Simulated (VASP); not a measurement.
Write the native input for VASP 6.6.1 that does the following.

```yaml
Task: single point
Functional: PBEsol
Potentials_or_basis: VASP PAW PBE potentials, release 64 (Mg, Se)
Cutoff: 600 eV
k_mesh: 6 × 6 × 8
Occupations: gaussian, width 0.02 eV
Spin: no spin polarisation
Dipole_correction: no
Further_INCAR_settings: ALGO = Normal; EDIFF = 1e-06; NBANDS = 16
```

The structure of MgSe lies in POSCAR:

```
MgSe
1.0
    4.3005706420      0.0000000000      0.0000000000
    0.0000000000      6.0819252789      0.0000000000
    0.0000000000      0.0000000000      4.1177021734
Mg Se
2 2
Direct
    0.0000000000      0.0000000000      0.0000000000
    0.5000000000      0.5000000000      0.4999899000
    0.5000000000      0.2500000000      0.0000000000
    0.0000000000      0.7500000000      0.4999899000
```

One way to write it, as run:

INCAR

```
SYSTEM = MgSe
  PREC = Accurate
  ENCUT = 600
  EDIFF = 1E-6
  ISMEAR = 0
  SIGMA = 0.02
  LREAL = .FALSE.
  LASPH = .TRUE.
  NELM = 120
  ALGO = Normal
  ISIF = 2
  LWAVE = .FALSE.
  LCHARG = .FALSE.
  GGA = PS
  NBANDS = 16
  GGA_COMPAT = .FALSE.
```

KPOINTS

```
Automatic mesh
0
G
  6 6 8
  0 0 0
```

Potentials or basis: VASP PAW PBE potentials, release 64 (Mg, Se).

Command:

```bash
$ cat potpaw_PBE.64/Mg/POTCAR potpaw_PBE.64/Se/POTCAR > POTCAR
$ mpirun -np 1 vasp_std > vasp.out
```

Results of the run:

```
Pressure               : -1.2 GPa
Largest force          : 0.216 eV/Å
Band gap on the k mesh : 2.29 eV
```

Caveat: the PAW data sets were made with another functional, which shifts forces and pressure a little.

Run time: 110 s on 1 thread of Intel(R) Xeon(R) Platinum 8375C CPU @ 2.90GHz (Ice Lake), with other jobs on the host, peak memory 0.34 GiB.
